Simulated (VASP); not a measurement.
# AlGa3O6 (P2/m) in VASP: single point with PBE

Aim: the single point of AlGa3O6 with PBE.

All numbers are computed with VASP 6.6.1; they aren't measurements. Logs are shortened: lines on timing, memory, paths and dates and some standing lists are left out, and cuts for length are marked.

## 1. The cell of the first run

It takes space group P2/m (No. 10, monoclinic). Conventional cell: a = 5.750 Å, b = 3.037 Å, c = 12.170 Å, α = 90.00°, β = 103.21°, γ = 90.00°. Within 2.4 Å of Ga (site symmetry m) lie 4 O at 1.83 to 1.87 Å. Within 2.4 Å of Ga (site symmetry m) lie 4 O at 1.84 to 1.88 Å. Ga (site symmetry m) has 6 O at 1.94 to 2.08 Å within 2.6 Å. Within 2.5 Å of Al (site symmetry m) lie 6 O at 1.86 to 2.04 Å. Within 2.4 Å of O (site symmetry m) lie 3 Ga at 1.83 to 1.94 Å. O (site symmetry m) has 3 Ga at 1.87 to 2.08 Å and 1 Al at 1.95 Å within 2.5 Å. O (site symmetry m) has 2 Ga at 1.85 Å and 1 Al at 1.86 Å within 2.4 Å. O (site symmetry m) has 1 Ga at 1.84 Å and 2 Al at 1.90 Å within 2.4 Å.

## 2. Single point, PBE

The input, INCAR:

```
ALGO = Normal ; EDIFF = 1E-6
ENCUT = 600 ; GGA = PE
GGA_COMPAT = F ; ISIF = 2
ISMEAR = 0 ; LASPH = T
LCHARG = T ; LELF = T
LREAL = F ; LVHAR = T
LWAVE = F ; NBANDS = 94
NELM = 120 ; PREC = Accurate
SIGMA = 0.01
```

The input, KPOINTS:

```
k-points
0
Gamma
  1 4 2
```

The input, POSCAR:

```
AlGa3O6
1.0
   12.2139936265      0.0000000000     -0.0124776873
    0.0000000000      3.0371000000      0.0000000000
   -1.3917397273      0.0000000000      5.5789920302
Ga Al O
6 2 12
Direct
    0.0908366449      0.0000000000      0.7936847152
    0.9091633551      0.0000000000      0.2063152848
    0.5882626119      0.5000000000      0.7947533623
    0.4117373881      0.5000000000      0.2052466377
    0.1618127698      0.5000000000      0.3177752218
    0.8381872302      0.5000000000      0.6822247782
    0.6568942483      0.0000000000      0.3130915398
    0.3431057517      0.0000000000      0.6869084602
    0.1671135783      0.0000000000      0.1106943342
    0.8328864217      0.0000000000      0.8893056658
    0.1795685487      0.0000000000      0.5703307882
    0.8204314513      0.0000000000      0.4296692118
    0.5002588185      0.0000000000      0.2581552307
    0.4997411815      0.0000000000      0.7418447693
    0.6605445105      0.5000000000      0.1153418520
    0.3394554895      0.5000000000      0.8846581480
    0.6697566043      0.5000000000      0.5556360984
    0.3302433957      0.5000000000      0.4443639016
    0.9974596957      0.5000000000      0.2589980136
    0.0025403043      0.5000000000      0.7410019864
```

Potentials or basis: VASP PAW PBE potentials, release 64 (Ga_d, Al, O).

Command:

```
$ cat potpaw_PBE.64/Ga_d/POTCAR potpaw_PBE.64/Al/POTCAR potpaw_PBE.64/O/POTCAR > POTCAR
$ mpirun -np 1 vasp_std > vasp.out
```

OUTCAR:

```text
EDIFF = 1E-6
   ENCUT = 600
   GGA = PE
   ISIF = 2
   ISMEAR = 0
   LASPH = T
   LREAL = F
   NELM = 120
   PREC = Accurate

 ion  position               nearest neighbor table
   1  0.091  0.000  0.794-   9 1.83  20 1.84  20 1.84  11 1.87
   2  0.909  0.000  0.206-  10 1.83  19 1.84  19 1.84  12 1.87
   3  0.588  0.500  0.795-  15 1.84  14 1.85  14 1.85  17 1.88
   4  0.412  0.500  0.205-  16 1.84  13 1.85  13 1.85  18 1.88
   5  0.162  0.500  0.318-   9 1.94   9 1.94  19 1.95  18 2.01  11 2.08  11 2.08   8 3.07   8 3.07

   6  0.838  0.500  0.682-  10 1.94  10 1.94  20 1.95  17 2.01  12 2.08  12 2.08   7 3.07   7 3.07

   7  0.657  0.000  0.313-  13 1.86  15 1.90  15 1.90  12 1.95  17 2.04  17 2.04   6 3.07   6 3.07

   8  0.343  0.000  0.687-  14 1.86  16 1.90  16 1.90  11 1.95  18 2.04  18 2.04   5 3.07   5 3.07

   9  0.167  0.000  0.111-   1 1.83   5 1.94   5 1.94
  10  0.833  0.000  0.889-   2 1.83   6 1.94   6 1.94
  11  0.180  0.000  0.570-   1 1.87   8 1.95   5 2.08   5 2.08
  12  0.820  0.000  0.430-   2 1.87   7 1.95   6 2.08   6 2.08
  13  0.500  0.000  0.258-   4 1.85   4 1.85   7 1.86
  14  0.500  0.000  0.742-   3 1.85   3 1.85   8 1.86
  15  0.661  0.500  0.115-   3 1.84   7 1.90   7 1.90
  16  0.339  0.500  0.885-   4 1.84   8 1.90   8 1.90
  17  0.670  0.500  0.556-   3 1.88   6 2.01   7 2.04   7 2.04
  18  0.330  0.500  0.444-   4 1.88   5 2.01   8 2.04   8 2.04
  19  0.997  0.500  0.259-   2 1.84   2 1.84   5 1.95
  20  0.003  0.500  0.741-   1 1.84   1 1.84   6 1.95

  LATTYP: Found a simple monoclinic cell.
 ALAT       =     5.7499644818
 B/A-ratio  =     0.5281945671
 C/A-ratio  =     2.1165231049
 COS(beta)  =    -0.2285586901

  Lattice vectors:

 A1 = (  -1.3917397273,   0.0000000000,   5.5789920302)
 A2 = (   0.0000000000,   3.0371000000,   0.0000000000)
 A3 = ( -10.8222538992,   0.0000000000,  -5.5665143429)

Analysis of symmetry for initial positions (statically):
=====================================================================
 Subroutine PRICEL returns:
 Original cell was already a primitive cell.

 Routine SETGRP: Setting up the symmetry group for a
 simple monoclinic supercell.

 Subroutine GETGRP returns: Found  4 space group operations
 (whereof  4 operations were pure point group operations)
 out of a pool of  4 trial point group operations.

The static configuration has the point symmetry C_2h.

Analysis of symmetry for dynamics (positions and initial velocities):
=====================================================================
 Subroutine PRICEL returns:
 Original cell was already a primitive cell.

 Routine SETGRP: Setting up the symmetry group for a
 simple monoclinic supercell.

 Subroutine GETGRP returns: Found  4 space group operations
 (whereof  4 operations were pure point group operations)
 out of a pool of  4 trial point group operations.

The dynamic configuration has the point symmetry C_2h.

 Subroutine INISYM returns: Found  4 space group operations
 (whereof  4 operations are pure point group operations),
 and found     1 'primitive' translations

----------------------------------------------------------------------------------------

                                     Primitive cell

  volume of cell :     206.9006

  direct lattice vectors                    reciprocal lattice vectors
    12.213993627  0.000000000 -0.012477687     0.081894173  0.000000000  0.020429385
     0.000000000  3.037100000  0.000000000     0.000000000  0.329261467  0.000000000
    -1.391739727  0.000000000  5.578992030     0.000183160  0.000000000  0.179289539

  length of vectors
    12.214000000  3.037100000  5.749964482     0.084403883  0.329261467  0.179289633

  position of ions in fractional coordinates (direct lattice)
     0.090836645  0.000000000  0.793684715
     0.909163355  0.000000000  0.206315285
     0.588262612  0.500000000  0.794753362
     0.411737388  0.500000000  0.205246638
     0.161812770  0.500000000  0.317775222
     0.838187230  0.500000000  0.682224778
[... 12 lines left out ...]
     0.997459696  0.500000000  0.258998014
     0.002540304  0.500000000  0.741001986

  ion indices of the primitive-cell ions
   primitive index   ion index
                 1           1
                 2           2
                 3           3
                 4           4
                 5           5
                 6           6
[... 12 lines left out ...]
                19          19
                20          20

----------------------------------------------------------------------------------------

 KPOINTS: k-points

Automatic generation of k-mesh.
 Grid dimensions read from file:
 generate k-points for:    1    4    2

 Generating k-lattice:

  Cartesian coordinates                     Fractional coordinates (reciprocal lattice)
     0.081894173  0.000000000  0.020429385     1.000000000  0.000000000  0.000000000
     0.000000000  0.082315367  0.000000000     0.000000000  0.250000000  0.000000000
     0.000091580  0.000000000  0.089644770     0.000000000  0.000000000  0.500000000

  Length of vectors
     0.084403883  0.082315367  0.089644816

  Shift w.r.t. Gamma in fractional coordinates (k-lattice)
     0.000000000  0.000000000  0.000000000

 Subroutine IBZKPT returns following result:
 ===========================================

 Found      6 irreducible k-points:

 Following reciprocal coordinates:
            Coordinates               Weight
  0.000000  0.000000  0.000000      1.000000
  0.000000  0.250000  0.000000      2.000000
  0.000000  0.500000  0.000000      1.000000
 -0.000000  0.000000  0.500000      1.000000
 -0.000000  0.250000  0.500000      2.000000
 -0.000000  0.500000  0.500000      1.000000
   k-points           NKPTS =      6   k-points in BZ     NKDIM =      6   number of bands    NBANDS=     94
   number of dos      NEDOS =    301   number of ions     NIONS =     20
   total plane-waves  NPLWV = 112896
   dimension x,y,z NGX =    98 NGY =   24 NGZ =   48
   dimension x,y,z NGXF=   196 NGYF=   48 NGZF=   96
   ions per type =               6   2  12
   NGX,Y,Z   is equivalent  to a cutoff of  13.34, 13.14, 13.88 a.u.
   NGXF,Y,Z  is equivalent  to a cutoff of  26.68, 26.27, 27.76 a.u.
 SYSTEM =  unknown system
   PREC   = accura    normal or accurate (medium, high low for compatibility)
   ISTART =      0    job   : 0-new  1-cont  2-samecut
   ICHARG =      2    charge: 1-file 2-atom 10-const
   ISPIN  =      1    spin polarized calculation?
   LNONCOLLINEAR =      F non collinear calculations
   LSORBIT =      F    spin-orbit coupling
   LASPH  =      T    aspherical Exc in radial PAW
   ENCUT  =  600.0 eV  44.10 Ry    6.64 a.u.  24.39  6.07 11.48*2*pi/ulx,y,z
   NELM   =    120;   NELMIN=  2; NELMDL= -5     # of ELM steps
   EDIFF  = 0.1E-05   stopping-criterion for ELM
   LREAL  =      F    real-space projection
   EDIFFG = 0.1E-04   stopping-criterion for IOM
   NSW    =      0    number of steps for IOM
   IBRION =     -1    ionic relax: 0-MD 1-quasi-New 2-CG
   NFREE  =      0    steps in history (QN), initial steepest desc. (CG)
   ISIF   =      2    stress and relaxation
   ISYM   =      2    0-nonsym 1-usesym 2-fastsym
   POTIM  = 0.5000    time-step for ionic-motion
   TEBEG  =    0.0;   TEEND  =   0.0 temperature during run
   PSTRESS=    0.0 pullay stress
   NELECT =     156.0000    total number of electrons
   NUPDOWN=      -1.0000    fix difference up-down
   EMIN   =  10.00;   EMAX   =-10.00  energy-range for DOS
   EFERMI =   0.00;   METHOD = LEGACY
   ISMEAR =     0;   SIGMA  =   0.01  broadening in eV -4-tet -1-fermi 0-gaus
   EFERMI_NEDOS =   21; number of points for ismear=-14 and -15
   IALGO  =     38    algorithm
   IMIX   =      4    mixing-type and parameters
     AMIX     =   0.40;   BMIX     =  1.00
     AMIX_MAG =   1.60;   BMIX_MAG =  1.00
  volume/ion in A,a.u.               =      10.35        69.81
  Fermi-wavevector in a.u.,A,eV,Ry     =   1.490033  2.815753 30.207614  2.220197
  Thomas-Fermi vector in A             =   2.602866
   LORBIT       =      0    0 simple, 1 ext, 2 COOP (PROOUT), +10 PAW based schemes
   GGA     = PE    functional components
   LHFCALC =     F    Hartree Fock is set to
   AEXX    =    0.0000 exact exchange contribution
   IVDW    =     0    specifies the selected vdW correction
   LEPSILON=     F    determine dielectric tensor
   LRPA    =     F    only Hartree local field effects (RPA)
 non-spin polarized calculation
 Gauss-broadening in eV      SIGMA  =   0.01
  energy-cutoff  :      600.00
  volume of cell :      206.90
 maximum number of plane-waves:      6944
 NGX is ok and might be reduce to    98

 number of electron     156.0000060 magnetization

 Free energy of the ion-electron system (eV)
  ---------------------------------------------------
  ext. energy  EPLUGINS =         0.00000000
  ---------------------------------------------------
  free energy    TOTEN  =      -126.68997014 eV

  energy without entropy =     -126.68997014  energy(sigma->0) =     -126.68997014

 E-fermi :   4.3016     XC(G=0): -11.4335

 val. band max:        4.2344554568   @ k =   0.0000   0.0000   0.0000
 cond. band min:       6.7902096358   @ k =   0.0000   0.0000   0.0000
 fundamental gap:      2.5557541791
 Fermi energy:         4.3015699635

 k-point     1 :       0.0000    0.0000    0.0000
  band No.  band energies     occupation
      1     -14.8166      2.00000
      2     -14.4692      2.00000
      3     -14.2798      2.00000
      4     -13.6711      2.00000
      5     -13.6351      2.00000
      6     -13.5245      2.00000
[... 82 lines left out ...]
     89      12.6006      0.00000
     90      13.0461      0.00000

 k-point     2 :       0.0000    0.2500    0.0000
  band No.  band energies     occupation
      1     -14.3948      2.00000
      2     -14.1025      2.00000
      3     -13.9749      2.00000
      4     -13.5227      2.00000
      5     -13.5142      2.00000
      6     -13.3534      2.00000
[... 361 lines left out ...]
     89      13.6957      0.00000
     90      13.7869      0.00000

 k-point     6 :      -0.0000    0.5000    0.5000
  band No.  band energies     occupation
      1     -13.5957      2.00000
      2     -13.5198      2.00000
      3     -13.4654      2.00000
      4     -13.4519      2.00000
      5     -13.3351      2.00000
      6     -13.2794      2.00000
[... 82 lines left out ...]
     89      13.1499      0.00000
     90      13.2352      0.00000
 [bands above 90 left out]

------------------------ aborting loop because EDIFF is reached ----------------------------------------

  FORCE on cell =-STRESS in cart. coord.  units (eV):
  Direction    XX          YY          ZZ          XY          YZ          ZX
  --------------------------------------------------------------------------------------
  -------------------------------------------------------------------------------------
  Total        5.3963434      3.6942827      8.5938353      0.0000000      0.0000000     -0.0550890
  in kB       41.7876870     28.6074320     66.5481185      0.0000000      0.0000000     -0.4265927
  external PRESSURE =      45.6477459 kB  Pullay stress =       0.0000000 kB

 VOLUME and BASIS-vectors are now :
 -----------------------------------------------------------------------------
  energy-cutoff  :      600.00
  volume of cell :      206.90
      direct lattice vectors                 reciprocal lattice vectors
    12.213993627  0.000000000 -0.012477687     0.081894173  0.000000000  0.020429385
     0.000000000  3.037100000  0.000000000     0.000000000  0.329261467  0.000000000
    -1.391739727  0.000000000  5.578992030     0.000183160  0.000000000  0.179289539

 POSITION                                       TOTAL-FORCE (eV/Angst)
 -----------------------------------------------------------------------------------
      0.00488      0.00000      4.42683         0.046669     -0.000000      0.007614
     10.81738      0.00000      1.13969        -0.046669     -0.000000     -0.007614
      6.07895      1.51855      4.42658         0.048447     -0.000000      0.003227
      4.74331      1.51855      1.13993        -0.048447     -0.000000     -0.003227
      1.53412      1.51855      1.77085        -0.015464     -0.000000      0.006116
      9.28813      1.51855      3.79567         0.015464      0.000000     -0.006116
[... 12 lines left out ...]
     11.82251      1.51855      1.43250         0.049535     -0.000000      0.025744
     -1.00025      1.51855      4.13401        -0.049535     -0.000000     -0.025744
 -----------------------------------------------------------------------------------
    total drift:                                0.000000     -0.000000     -0.000000

  FREE ENERGIE OF THE ION-ELECTRON SYSTEM (eV)
  ---------------------------------------------------
  free  energy   TOTEN  =      -126.6899701354 eV

  energy  without entropy=     -126.6899701354  energy(sigma->0) =     -126.68997014
```

Wall time 5.4 min (1 thread of Intel Xeon 8481C, shared host); peak memory 0.38 GiB.

What came out:

```
Free energy            : -126.6900 eV
Pressure               : 4.6 GPa
Largest force          : 0.193 eV/Å
Band gap on the k mesh : 2.56 eV
```

Forces on the atoms (eV/Å):
```
Ga   0.047  0.000  0.008
Ga  -0.047  0.000 -0.008
Ga   0.048  0.000  0.003
Ga  -0.048  0.000 -0.003
Ga  -0.015  0.000  0.006
Ga   0.015  0.000 -0.006
Al   0.005  0.000 -0.008
Al  -0.005  0.000  0.008
O    0.127  0.000 -0.070
O   -0.127  0.000  0.070
O    0.087  0.000  0.079
O   -0.087  0.000 -0.079
O    0.186  0.000  0.052
O   -0.186  0.000 -0.052
O    0.079  0.000  0.105
O   -0.079  0.000 -0.105
O   -0.034  0.000 -0.105
O    0.034  0.000  0.105
O    0.050  0.000  0.026
O   -0.050  0.000 -0.026
```

Stress tensor (GPa, compression positive):
```
 4.18  0.00 -0.04
 0.00  2.86  0.00
-0.04  0.00  6.65
```

Levels at points of the mesh, in eV from the valence-band top:
```
           k point  band 75  band 76  band 77  band 78  band 79  band 80  band 81  band 82
(0.00, 0.00, 0.00)    -0.44    -0.41    -0.29     0.00     2.56     4.70     4.78     5.56
(0.00, 0.50, 0.00)    -0.74    -0.57    -0.27    -0.15     5.52     6.40     6.55     6.83
(0.00, 0.00, 0.50)    -0.76    -0.70    -0.38    -0.04     4.69     4.70     5.25     5.42
(0.00, 0.50, 0.50)    -0.99    -0.91    -0.76    -0.66     6.52     6.71     7.42     7.42
```

Caveat: the k points lie up to 0.56 Å⁻¹ apart.
